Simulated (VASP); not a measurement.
Wanted: the native input for a VASP 6.6.1 run.

```
Task                   : single point
Functional             : PBE
Potentials or basis    : VASP PAW PBE potentials, release 64 (C, H)
Cutoff                 : 520 eV
k mesh                 : 6 × 3 × 1
Occupations            : gaussian, width 0.1 eV
Spin                   : no spin polarisation
Dipole correction      : yes
Further INCAR settings : ALGO = Normal; EDIFF = 1e-07; NBANDS = 36
```

The structure of HC12 lies in POSCAR:

```
HC12
1.0
    4.9326910638      0.0000000000      0.0000000000
   -1.2331727659      8.7858796652      0.0000000000
    0.0000000000      0.0000000000     20.2907143276
C H
12 1
Direct
    0.0197005045      0.0788020181      0.1971345087
    0.5197005045      0.0788020181      0.1971345087
    0.2746256306      0.0985025226      0.2311704171
    0.7746256306      0.0985025226      0.2311704171
    0.2844758829      0.1379035317      0.2992422339
    0.7844758829      0.1379035317      0.2992422339
    0.0392966974      0.1571967136      0.3324023517
    0.5392966974      0.1571967136      0.3324023517
    0.0496769426      0.1987212268      0.4035397394
    0.5496769426      0.1987212268      0.4035397394
    0.3040736089      0.2163107297      0.4332382875
    0.8040736089      0.2163107297      0.4332382875
    0.3040736089      0.7163107297      0.3865576710
```

These files were run (other wordings do the same):

INCAR

```
SYSTEM = HC12
  PREC = Accurate
  ENCUT = 520
  EDIFF = 1E-7
  ISMEAR = 0
  SIGMA = 0.1
  LREAL = .FALSE.
  LASPH = .TRUE.
  NELM = 60
  ALGO = Normal
  ISIF = 2
  LWAVE = .FALSE.
  LCHARG = .TRUE.
  LDIPOL = .TRUE.
  IDIPOL = 3
  DIPOL = 0.5 0.5 0.322
  GGA = PE
  LELF = .TRUE.
  LVHAR = .TRUE.
  LVACPOTAV = .TRUE.
  NBANDS = 36
```

KPOINTS

```
regular mesh
0
G
  6 3 1
  0 0 0
```

Potentials or basis: VASP PAW PBE potentials, release 64 (C, H).

The run is started by

```sh
$ cat potpaw_PBE.64/C/POTCAR potpaw_PBE.64/H/POTCAR > POTCAR
$ mpirun -np 1 vasp_std > vasp.out
```

Results of the run:

| Item | Value |
| --- | --- |
| Largest force | 3.369 eV/Å |
| Band gap on the k mesh | zero (an odd number of electrons rules out a gap without spin polarisation) |

Caveat: an odd number of electrons without spin polarisation forces a metal; a magnetic or distorted state may lie lower.

Run time: 8.1 min on 1 thread of Intel(R) Xeon(R) 6975P-C (Granite Rapids), on a shared host, peak memory 0.96 GiB.
